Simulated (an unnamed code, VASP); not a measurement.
NaH in VASP and in the unnamed code

File POSCAR:

```
NaH
1.0
    3.3191587685     -0.0278809337      0.0000000000
   -1.6837249811      2.8884162795      0.0000000000
    0.0000000000      0.0000000000      5.8309537772
Na H
2 2
Direct
    0.0000000000      0.0000000000      0.0000000000
    0.0000000000      0.0000000000      0.5000000000
    0.3333333333      0.6666666667      0.2500000000
    0.6666666667      0.3333333333      0.7500000000
```

INCAR.step1

```
SYSTEM = NaH
ALGO = Normal
EDIFF = 1E-5
ENCUT = 520
GGA = PE
ISIF = 2
ISMEAR = 0
KPAR = 2
LASPH = .TRUE.
LCHARG = .FALSE.
LREAL = .FALSE.
LWAVE = .TRUE.
NBANDS = 16
NELM = 60
PREC = Accurate
SIGMA = 0.01
```

INCAR.step2

```
SYSTEM = NaH
ALGO = Normal
EDIFF = 1E-6
ENCUT = 520
GGA = PE
HFSCREEN = 0.2079
ISIF = 2
ISMEAR = 0
ISTART = 1
KPAR = 2
LASPH = .TRUE.
LCHARG = .FALSE.
LHFCALC = .TRUE.
LREAL = .FALSE.
LWAVE = .FALSE.
NBANDS = 16
NELM = 60
PREC = Accurate
PRECFOCK = Normal
SIGMA = 0.01
```

The input KPOINTS:

```
k-points
0
G
  6 6 4
  0 0 0
```

Input for the unnamed code:

```yaml
crystal:
  lattice:
    - [3.3191587685, -0.0278809337, 0.0]
    - [-1.6837249811, 2.8884162795, 0.0]
    - [0.0, 0.0, 5.8309537772]
  atoms:
    - { symbol: Na, position: [0.0, 0.0, 0.0] }
    - { symbol: Na, position: [0.0, 0.0, 0.5] }
    - { symbol: H, position: [0.3333333333, 0.6666666667, 0.25] }
    - { symbol: H, position: [0.6666666667, 0.3333333333, 0.75] }
kpoints:
  mp_grid: { grid: [6, 6, 4] }
  band_path:
    path:
      - [0.0, 0.0, 0.0]
      - [0.5, 0.0, 0.0]
      - [0.3333333333, 0.3333333333, 0.0]
      - [0.0, 0.0, 0.5]
      - [0.5, 0.0, 0.5]
      - [0.3333333333, 0.3333333333, 0.5]
      - [0.0, -0.5, 0.25]
      - [0.270833, 0.260417, 0.0]
    npoints: 1
hamiltonian:
  xc: hse06
scf:
  occupations: { method: fixed }
  n_extra_bands: 5
output:
  forces: true
  stress: true
  eigenvalues: true
```

Change from the starting cell: shear_xy strain -1.7%.

Alike in both runs: task single point; functional HSE06; k mesh 6 × 6 × 4; no spin polarisation.

|  | VASP | unnamed code |
| --- | --- | --- |
| version | VASP 6.6.1 | unnamed code |
| potentials or method | VASP PAW PBE potentials, release 64 (Na_pv, H) | plane waves, PAW |
| plane-wave cutoff (eV) | 520 | 420 |
| occupations | gaussian, width 0.01 eV | fixed |
| valence electrons in the cell | 16 | 20 |

|  | VASP | unnamed code | unnamed code less VASP |
| --- | --- | --- | --- |
| gap on the k mesh at the Fermi level (eV) | 4.47 | 4.47 | +0.006 |
| pressure (GPa) | 0.2 | 0.2 | -0.01 |
| traceless stress, the component that is largest in VASP (GPa) | 0.35 | 0.35 | -0.001 |

VASP's potentials hold 16 valence electrons a cell and the unnamed code's 20, so a difference there can come from the potentials and not from the codes. The unnamed code's warnings: stress exchange threshold loose, stress scf threshold loose.

Cost of the runs:

|  | VASP | unnamed code |
| --- | --- | --- |
| wall time | not given | 64 s |
| run on | 2 cores (one MPI rank each) | 4 threads |
| processor | Intel Xeon Platinum 8488C (Sapphire Rapids) | Arm Neoverse N1 |
| launch command | `mpirun -np 2 vasp_std > vasp.out` | `dft run input.yaml --threads 4 --pin off --max-ram 3686MiB --backend cpu --events-out ev --progress --plain --runs-dir out` |

Each run was timed once on a shared host, so it is rough. A run may also have computed things that aren't shown. The unnamed code was a development build. These times show the scale of the cost.
